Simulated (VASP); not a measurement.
# AlN (P6_3mc) in VASP: a series of runs, part 3 of 3

VASP 6.6.1. The steps go on from the part before.

**5. Single point, r2SCAN**

This run uses another cell than the first one, of 10.40 Å³/atom.

POSCAR

```
AlN
1.0
    3.1067000471      0.0000000000      0.0000000000
   -1.5533500236      2.6904811627      0.0000000000
    0.0000000000      0.0000000000      4.9784579302
Al N
2 2
Direct
    0.3333333333      0.6666666667     -0.0008029848
    0.6666666667      0.3333333333      0.4991970152
    0.3333333333      0.6666666667      0.3808029848
    0.6666666667      0.3333333333      0.8808029848
```

INCAR.step1

```
SYSTEM = AlN
PREC = Accurate
ENCUT = 520
ISMEAR = 0
SIGMA = 0.02
LREAL = .FALSE.
LASPH = .TRUE.
NELM = 60
NBANDS = 16
GGA = PE
ALGO = Normal
EDIFF = 1E-4
LWAVE = .TRUE.
LCHARG = .FALSE.
```

INCAR.step2

```
SYSTEM = AlN
PREC = Accurate
ENCUT = 520
EDIFF = 1E-7
ISMEAR = 0
SIGMA = 0.02
LREAL = .FALSE.
LASPH = .TRUE.
NELM = 60
ALGO = Normal
ISIF = 2
LWAVE = .FALSE.
LCHARG = .FALSE.
METAGGA = R2SCAN
LMIXTAU = .TRUE.
NBANDS = 16
ISTART = 1
```

KPOINTS

```
regular mesh
0
G
  12 12 6
  0 0 0
```

Potentials or basis: VASP PAW PBE potentials, release 64 (Al, N).

Run with:

```
$ cat potpaw_PBE.64/Al/POTCAR potpaw_PBE.64/N/POTCAR > POTCAR
$ cp INCAR.step1 INCAR
$ mpirun -np 1 vasp_std > vasp.out
$ cp INCAR.step2 INCAR
$ mpirun -np 1 vasp_std > vasp.out
```

OUTCAR:

```text
SYSTEM = AlN
   PREC = Accurate
   ENCUT = 520
   EDIFF = 1E-7
   ISMEAR = 0
   LREAL = .FALSE.
   LASPH = .TRUE.
   NELM = 60
   ISIF = 2
   METAGGA = R2SCAN
   ISTART = 1

 ion  position               nearest neighbor table
   1  0.333  0.667  0.999-   4 1.89   4 1.89   4 1.89   3 1.90   2 3.07   2 3.07   2 3.07   2 3.07
                             2 3.07   2 3.07
   2  0.667  0.333  0.499-   3 1.89   3 1.89   3 1.89   4 1.90   1 3.07   1 3.07   1 3.07   1 3.07
                             1 3.07   1 3.07
   3  0.333  0.667  0.381-   2 1.89   2 1.89   2 1.89   1 1.90
   4  0.667  0.333  0.881-   1 1.89   1 1.89   1 1.89   2 1.90

  LATTYP: Found a hexagonal cell.
 ALAT       =     3.1067000471
 C/A-ratio  =     1.6024906990

  Lattice vectors:

 A1 = (   3.1067000471,   0.0000000000,   0.0000000000)
 A2 = (  -1.5533500236,   2.6904811627,   0.0000000000)
 A3 = (   0.0000000000,   0.0000000000,   4.9784579302)

Analysis of symmetry for initial positions (statically):
=====================================================================
 Subroutine PRICEL returns:
 Original cell was already a primitive cell.

 Routine SETGRP: Setting up the symmetry group for a
 hexagonal supercell.

 Subroutine GETGRP returns: Found 12 space group operations
 (whereof  6 operations were pure point group operations)
 out of a pool of 24 trial point group operations.

The static configuration has the point symmetry C_3v.
 The point group associated with its full space group is C_6v.

Analysis of symmetry for dynamics (positions and initial velocities):
=====================================================================
 Subroutine PRICEL returns:
 Original cell was already a primitive cell.

 Routine SETGRP: Setting up the symmetry group for a
 hexagonal supercell.

 Subroutine GETGRP returns: Found 12 space group operations
 (whereof  6 operations were pure point group operations)
 out of a pool of 24 trial point group operations.

The dynamic configuration has the point symmetry C_3v.
 The point group associated with its full space group is C_6v.

 Subroutine INISYM returns: Found 12 space group operations
 (whereof  6 operations are pure point group operations),
 and found     1 'primitive' translations

----------------------------------------------------------------------------------------

                                     Primitive cell

  volume of cell :      41.6125

  direct lattice vectors                    reciprocal lattice vectors
     3.106700047  0.000000000  0.000000000     0.321884953  0.185840365  0.000000000
    -1.553350024  2.690481163  0.000000000     0.000000000  0.371680729  0.000000000
     0.000000000  0.000000000  4.978457930     0.000000000  0.000000000  0.200865411

  length of vectors
     3.106700047  3.106700047  4.978457930     0.371680729  0.371680729  0.200865411

  position of ions in fractional coordinates (direct lattice)
     0.333333333  0.666666667  0.999197015
     0.666666667  0.333333333  0.499197015
     0.333333333  0.666666667  0.380802985
     0.666666667  0.333333333  0.880802985

  ion indices of the primitive-cell ions
   primitive index   ion index
                 1           1
                 2           2
                 3           3
                 4           4

[... 25 lines left out ...]

 Following reciprocal coordinates:
            Coordinates               Weight
  0.000000  0.000000  0.000000      1.000000
  0.083333  0.000000  0.000000      6.000000
  0.166667  0.000000  0.000000      6.000000
  0.250000  0.000000  0.000000      6.000000
  0.333333  0.000000  0.000000      6.000000
  0.416667  0.000000  0.000000      6.000000
[... 16 lines left out ...]
  0.250000  0.000000  0.166667     12.000000
  0.333333  0.000000  0.166667     12.000000
 [... further k-points ...]
   k-points           NKPTS =     76   k-points in BZ     NKDIM =     76   number of bands    NBANDS=     16
   number of dos      NEDOS =    301   number of ions     NIONS =      4
   total plane-waves  NPLWV =  23040
   dimension x,y,z NGX =    24 NGY =   24 NGZ =   40
   dimension x,y,z NGXF=    48 NGYF=   48 NGZF=   80
   ions per type =               2   2
   NGX,Y,Z   is equivalent  to a cutoff of  12.84, 12.84, 13.36 a.u.
   NGXF,Y,Z  is equivalent  to a cutoff of  25.69, 25.69, 26.71 a.u.
 SYSTEM =  AlN
   PREC   = accura    normal or accurate (medium, high low for compatibility)
   ISTART =      1    job   : 0-new  1-cont  2-samecut
   ICHARG =      0    charge: 1-file 2-atom 10-const
   ISPIN  =      1    spin polarized calculation?
   LNONCOLLINEAR =      F non collinear calculations
   LSORBIT =      F    spin-orbit coupling
   LASPH  =      T    aspherical Exc in radial PAW
   ENCUT  =  520.0 eV  38.22 Ry    6.18 a.u.   5.78  5.78  9.26*2*pi/ulx,y,z
   NELM   =     60;   NELMIN=  2; NELMDL=  0     # of ELM steps
   EDIFF  = 0.1E-06   stopping-criterion for ELM
   LREAL  =      F    real-space projection
   EDIFFG = 0.1E-05   stopping-criterion for IOM
   NSW    =      0    number of steps for IOM
   IBRION =     -1    ionic relax: 0-MD 1-quasi-New 2-CG
   NFREE  =      0    steps in history (QN), initial steepest desc. (CG)
   ISIF   =      2    stress and relaxation
   ISYM   =      2    0-nonsym 1-usesym 2-fastsym
   POTIM  = 0.5000    time-step for ionic-motion
   TEBEG  =    0.0;   TEEND  =   0.0 temperature during run
   PSTRESS=    0.0 pullay stress
   NELECT =      16.0000    total number of electrons
   NUPDOWN=      -1.0000    fix difference up-down
   EMIN   =  10.00;   EMAX   =-10.00  energy-range for DOS
   EFERMI =   0.00;   METHOD = LEGACY
   ISMEAR =     0;   SIGMA  =   0.02  broadening in eV -4-tet -1-fermi 0-gaus
   EFERMI_NEDOS =   21; number of points for ismear=-14 and -15
   IALGO  =     38    algorithm
   IMIX   =      4    mixing-type and parameters
     AMIX     =   0.40;   BMIX     =  1.00
     AMIX_MAG =   1.60;   BMIX_MAG =  1.00
  volume/ion in A,a.u.               =      10.40        70.20
  Fermi-wavevector in a.u.,A,eV,Ry     =   1.190438  2.249602 19.281396  1.417143
  Thomas-Fermi vector in A             =   2.326523
   LORBIT       =      0    0 simple, 1 ext, 2 COOP (PROOUT), +10 PAW based schemes
   METAGGA = R2SCAN    functional components
   LHFCALC =     F    Hartree Fock is set to
   AEXX    =    0.0000 exact exchange contribution
   IVDW    =     0    specifies the selected vdW correction
   LEPSILON=     F    determine dielectric tensor
   LRPA    =     F    only Hartree local field effects (RPA)
 non-spin polarized calculation
 Gauss-broadening in eV      SIGMA  =   0.02
  energy-cutoff  :      520.00
  volume of cell :       41.61
 maximum number of plane-waves:      1152
 NGX is ok and might be reduce to    24

 number of electron      15.9999996 magnetization

 Free energy of the ion-electron system (eV)
  ---------------------------------------------------
  ext. energy  EPLUGINS =         0.00000000
  ---------------------------------------------------
  free energy    TOTEN  =       -38.45646382 eV

  energy without entropy =      -38.45646382  energy(sigma->0) =      -38.45646382

 E-fermi :   6.0397     XC(G=0): -11.4168

 val. band max:        5.9179559762   @ k =   0.0000   0.0000   0.0000
 cond. band min:      10.8384877341   @ k =   0.0000   0.0000   0.0000
 fundamental gap:      4.9205317578
 Fermi energy:         6.0396579452

 k-point     1 :       0.0000    0.0000    0.0000
  band No.  band energies     occupation
      1     -10.0625      2.00000
      2      -7.9405      2.00000
      3      -0.1514      2.00000
      4       5.0335      2.00000
      5       5.0336      2.00000
      6       5.6944      2.00000
[... 433 lines left out ...]
      3       0.9528      2.00000
      4       1.9312      2.00000
      5       2.5411      2.00000
      6       4.1067      2.00000
[... 8 lines left out ...]
     15      19.4232      0.00000
     16      21.3272      0.00000

 [... further k-points ...]
[... 5 lines left out ...]
  --------------------------------------------------------------------------------------
  -------------------------------------------------------------------------------------
  Total       -0.1013418     -0.1013418     -0.0939958      0.0000000      0.0000000      0.0000000
  in kB       -3.9018913     -3.9018913     -3.6190516      0.0000000      0.0000000      0.0000000
  external PRESSURE =      -3.8076114 kB  Pullay stress =       0.0000000 kB

 VOLUME and BASIS-vectors are now :
 -----------------------------------------------------------------------------
  energy-cutoff  :      520.00
  volume of cell :       41.61
      direct lattice vectors                 reciprocal lattice vectors
     3.106700047  0.000000000  0.000000000     0.321884953  0.185840365  0.000000000
    -1.553350024  2.690481163  0.000000000     0.000000000  0.371680729  0.000000000
     0.000000000  0.000000000  4.978457930     0.000000000  0.000000000  0.200865411

 POSITION                                       TOTAL-FORCE (eV/Angst)
 -----------------------------------------------------------------------------------
     -0.00000      1.79365      4.97446         0.000000      0.000000     -0.002618
      1.55335      0.89683      2.48523         0.000000      0.000000     -0.002618
     -0.00000      1.79365      1.89581        -0.000000      0.000000      0.002618
      1.55335      0.89683      4.38504        -0.000000     -0.000000      0.002618
 -----------------------------------------------------------------------------------
    total drift:                               -0.000000     -0.000000     -0.025630

  FREE ENERGIE OF THE ION-ELECTRON SYSTEM (eV)
  ---------------------------------------------------
  free  energy   TOTEN  =       -38.4564638176 eV

  energy  without entropy=      -38.4564638176  energy(sigma->0) =      -38.45646382
```

Wall time 70 s (1 thread of Intel Xeon 8481C, shared host); peak memory 0.19 GiB.

Results:

| Quantity | Value |
| --- | --- |
| Free energy | -38.4565 eV |
| Pressure | -0.4 GPa |
| Band gap on the k mesh | 4.92 eV |

Forces in eV/Å, atoms in the order of the input:
```
Al   0.000  0.000 -0.003
Al   0.000  0.000 -0.003
N    0.000  0.000  0.003
N    0.000  0.000  0.003
```

Caveat: the PAW data sets were made with another functional, which shifts forces and pressure a little.

**6. Single point, r2SCAN (9.47 Å³/atom)**

This run uses another cell than the first one, of 9.47 Å³/atom.

POSCAR

```
AlN
1.0
    3.0186440192      0.0000000000      0.0000000000
   -1.5093220096      2.6142224056      0.0000000000
    0.0000000000      0.0000000000      4.7985616658
Al N
2 2
Direct
    0.3333333333      0.6666666667     -0.0019939250
    0.6666666667      0.3333333333      0.4980060750
    0.3333333333      0.6666666667      0.3819939250
    0.6666666667      0.3333333333      0.8819939250
```

INCAR.step1

```
SYSTEM = AlN
ALGO = Normal ; EDIFF = 1E-4
ENCUT = 520 ; GGA = PE
ISMEAR = 0 ; LASPH = .True.
LCHARG = .False. ; LREAL = .False.
LWAVE = .True. ; NBANDS = 16
NELM = 80 ; PREC = Accurate
SIGMA = 0.02
```

INCAR.step2

```
SYSTEM = AlN
ALGO = Normal ; EDIFF = 1E-6
ENCUT = 520 ; ISIF = 2
ISMEAR = 0 ; ISTART = 1
LASPH = .True. ; LCHARG = .False.
LMIXTAU = .True. ; LREAL = .False.
LWAVE = .False. ; METAGGA = R2SCAN
NBANDS = 16 ; NELM = 80
PREC = Accurate ; SIGMA = 0.02
```

KPOINTS

```
k-points
0
Gamma
  12 12 6
  0 0 0
```

Potentials or basis: VASP PAW PBE potentials, release 64 (Al, N).

Run with:

```
$ cat potpaw_PBE.64/Al/POTCAR potpaw_PBE.64/N/POTCAR > POTCAR
$ cp INCAR.step1 INCAR
$ mpirun -np 1 vasp_std > vasp.out
$ cp INCAR.step2 INCAR
$ mpirun -np 1 vasp_std > vasp.out
```

Wall time 1.9 min (1 thread of Intel Xeon 8481C, shared host); peak memory 0.18 GiB.

Results (log left out):

```yaml
Free_energy: -38.2028 eV
Pressure: 23.4 GPa
Band_gap_on_the_k_mesh: 5.74 eV (least direct gap 5.76 eV)
```

Levels at points of the mesh, in eV from the valence-band top:
| k point | band 4 | band 5 | band 6 | band 7 | band 8 | band 9 | band 10 | band 11 | band 12 | band 13 |
| --- | --- | --- | --- | --- | --- | --- | --- | --- | --- | --- |
| (0.00, 0.00, 0.00) | -1.05 | -1.05 | -0.35 | -0.35 | 0.00 | 5.76 | 8.28 | 12.46 | 12.60 | 12.60 |
| (0.50, 0.00, 0.00) | -4.50 | -3.68 | -2.39 | -1.95 | -0.81 | 6.68 | 6.82 | 9.85 | 11.93 | 12.20 |
| (0.00, 0.00, 0.50) | -3.56 | -0.71 | -0.71 | -0.71 | -0.71 | 8.06 | 8.06 | 12.13 | 12.13 | 12.93 |
| (0.50, 0.00, 0.50) | -6.13 | -1.69 | -1.69 | -1.51 | -1.51 | 6.31 | 6.31 | 10.69 | 10.69 | 14.11 |

Caveat: the cell stands under pressure; the PAW data sets were made with another functional, which shifts forces and pressure a little. A k mesh can miss the band edges.

**7. Summary**

| cell | gap on the mesh (eV) | pressure (GPa) |
| --- | --- | --- |
| a = 3.113, b = 3.113, c = 4.981 Å, angles 90.0, 90.0, 120.0°, 4 atoms, atomic positions A | 4.87 | -1.4 |
| a = 3.136, b = 3.136, c = 5.033 Å, angles 90.0, 90.0, 120.0°, 4 atoms, atomic positions B | 4.66 | -6.3 |
| a = 3.107, b = 3.107, c = 4.978 Å, angles 90.0, 90.0, 120.0°, 4 atoms, atomic positions C | 4.92 | -0.4 |
| a = 3.019, b = 3.019, c = 4.799 Å, angles 90.0, 90.0, 120.0°, 4 atoms, atomic positions D | 5.74 | 23.4 |

Alike in all rows: task single point; level r2SCAN; potentials or basis VASP PAW PBE potentials, release 64 (Al, N); no spin polarisation; k mesh 12 × 12 × 6; cutoff (eV) 520; smearing gaussian 0.02 eV.

Caveats: the PAW data sets were made with another functional, which shifts forces and pressure a little; the cell stands under tension (at least some runs); the cell stands under pressure (at least some runs).

Absolute energies hang on the potentials; compare differences alone.

**8. How close it comes**

Step 4. Against the measured gap of AlN, 6.0343 eV (an exciton energy, a little under the gap; 0 K; quoted in “Structural and optical properties of self-assembled AlN nanowires grown on SiO2/Si substrates by molecular beam epitaxy”, 2024, arxiv:2402.00216), the calculated 4.92 eV is off by -1.11 eV. 2 values of this kind are on record (6.034 to 6.0343 eV); this one was drawn at random. The value is that of r2SCAN on a finite k mesh, which can miss the band edges, without temperature or zero-point motion.

Step 5. Against the measured gap of AlN, 6.034 eV (an exciton energy, a little under the gap; 10 K; quoted in “Self-assembly of well-separated AlN nanowires directly on sputtered metallic TiN films”, 2019, arxiv:1910.07391), the calculated 4.92 eV is off by -1.11 eV. 2 values of this kind are on record (6.034 to 6.0343 eV); this one was drawn at random. The value is that of r2SCAN on a finite k mesh, which can miss the band edges, without temperature or zero-point motion.
